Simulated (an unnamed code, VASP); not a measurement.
GaN: VASP beside the unnamed code

Contents of INCAR:

```
ALGO = Normal ; DIPOL = 0.5 0.5 0.418
EDIFF = 1E-6 ; ENCUT = 520
GGA = PE ; GGA_COMPAT = F
IDIPOL = 3 ; ISIF = 2
ISMEAR = 0 ; IVDW = 12
LASPH = T ; LCHARG = T
LDIPOL = T ; LELF = T
LREAL = F ; LVACPOTAV = T
LVHAR = T ; LWAVE = F
NBANDS = 126 ; NELM = 120
NELMDL = -8 ; PREC = Accurate
SIGMA = 0.05
```

KPOINTS

```
k-points
0
Gamma
  3 3 1
```

File POSCAR:

```
GaN
1.0
    6.3931260417      0.0000000000      0.0000000000
    0.0000000000      5.2085710379      0.0000000000
    0.0000000000      0.0000000000     26.8433778220
Ga N
12 12
Direct
    0.5000000000      0.0008110330      0.2980250866
    0.0000000000      0.0008110330      0.2980250866
    0.7500000000      0.5008110330      0.3324010979
    0.2500000000      0.5008110330      0.3324010979
    0.7500000000      0.0008110330      0.4011531206
    0.2500000000      0.0008110330      0.4011531206
    0.0020999033      0.5026566570      0.4350125576
    0.4978196779      0.5026387739      0.4350703034
   -0.0075255616      0.0052106248      0.5042903132
    0.5081318188      0.0049236191      0.5043138017
    0.2491071264      0.5077243607      0.5439096717
    0.7498999465      0.4781614230      0.5290916733
    0.5000000000      0.6241889670      0.2980250866
    0.0000000000      0.6241889670      0.2980250866
    0.7500000000      0.1241889670      0.3324010979
    0.2500000000      0.1241889670      0.3324010979
    0.7500000000      0.6241889670      0.4011531206
    0.2500000000      0.6241889670      0.4011531206
    0.0008509650      0.1258058404      0.4341346329
    0.4992156870      0.1257284689      0.4341544778
    0.0036848300      0.6288334667      0.5056076479
    0.4958116574      0.6286022215      0.5057500004
    0.2505625550      0.1368922509      0.5345576859
    0.7502831512      0.1283057538      0.5367476145
```

Input for the unnamed code:

```yaml
crystal:
  lattice:
    - [6.3931260417, 0.0, 0.0]
    - [0.0, 5.2085710379, 0.0]
    - [0.0, 0.0, 26.843377822]
  atoms:
    - { symbol: Ga, position: [0.5, 0.000811033, 0.2980250866] }
    - { symbol: Ga, position: [0.0, 0.000811033, 0.2980250866] }
    - { symbol: "N", position: [0.5, 0.624188967, 0.2980250866] }
    - { symbol: "N", position: [0.0, 0.624188967, 0.2980250866] }
    - { symbol: Ga, position: [0.75, 0.500811033, 0.3324010979] }
    - { symbol: Ga, position: [0.25, 0.500811033, 0.3324010979] }
    - { symbol: "N", position: [0.75, 0.124188967, 0.3324010979] }
    - { symbol: "N", position: [0.25, 0.124188967, 0.3324010979] }
    - { symbol: Ga, position: [0.75, 0.000811033, 0.4011531206] }
    - { symbol: Ga, position: [0.25, 0.000811033, 0.4011531206] }
    - { symbol: "N", position: [0.75, 0.624188967, 0.4011531206] }
    - { symbol: "N", position: [0.25, 0.624188967, 0.4011531206] }
    - { symbol: Ga, position: [0.0020999033, 0.502656657, 0.4350125576] }
    - { symbol: Ga, position: [0.4978196779, 0.5026387739, 0.4350703034] }
    - { symbol: "N", position: [0.000850965, 0.1258058404, 0.4341346329] }
    - { symbol: "N", position: [0.499215687, 0.1257284689, 0.4341544778] }
    - { symbol: Ga, position: [-0.0075255616, 0.0052106248, 0.5042903132] }
    - { symbol: Ga, position: [0.5081318188, 0.0049236191, 0.5043138017] }
    - { symbol: "N", position: [0.00368483, 0.6288334667, 0.5056076479] }
    - { symbol: "N", position: [0.4958116574, 0.6286022215, 0.5057500004] }
    - { symbol: Ga, position: [0.2491071264, 0.5077243607, 0.5439096717] }
    - { symbol: Ga, position: [0.7498999465, 0.478161423, 0.5290916733] }
    - { symbol: "N", position: [0.250562555, 0.1368922509, 0.5345576859] }
    - { symbol: "N", position: [0.7502831512, 0.1283057538, 0.5367476145] }
basis:
  ecutwfc: 420
kpoints:
  mp_grid: { grid: [3, 3, 1] }
hamiltonian:
  xc: pbe
  dispersion: d3bj
scf:
  occupations: { method: gaussian, width: 0.05 }
output:
  forces: true
  eigenvalues: true
  write_density: true
  volumetric_format: npy
efield:
  axis: 3
  dipole_correction: true
  ramp_width: 0.04
```

Alike in both runs: task single point; functional PBE; dispersion D3(BJ); k mesh 3 × 3 × 1; occupations gaussian, width 0.05 eV; no spin polarisation.

|  | VASP | unnamed code |
| --- | --- | --- |
| version | VASP 6.6.1 | unnamed code |
| potentials or method | VASP PAW PBE potentials, release 64 (Ga_d, N) | scalar-relativistic, plane waves, PAW |
| plane-wave cutoff (eV) | 520 | 420 |
| valence electrons in the cell | 216 | 216 |

|  | VASP | unnamed code | unnamed code less VASP |
| --- | --- | --- | --- |
| gap on the k mesh at the Fermi level (eV) | 0.42 | 0.43 | +0.012 |
| least direct gap on the mesh (eV) | 0.42 | 0.43 | +0.012 |
| rms of the force components (eV/Å) | 0.742 | 0.744 | +0.0022 |

Run times:

- unnamed code: 7.5 s of wall time on 4 threads of an AMD EPYC 9R45 (Zen 5), started by `dft run input.yaml --threads 4 --pin off --max-ram 10240MiB --backend cpu --events-out ev --progress --plain --runs-dir out`.

Each time is that of a single run on a host shared with other jobs, which can slow it. A time includes anything else that the run computed. The unnamed code was a development build. These times show the scale of the cost.
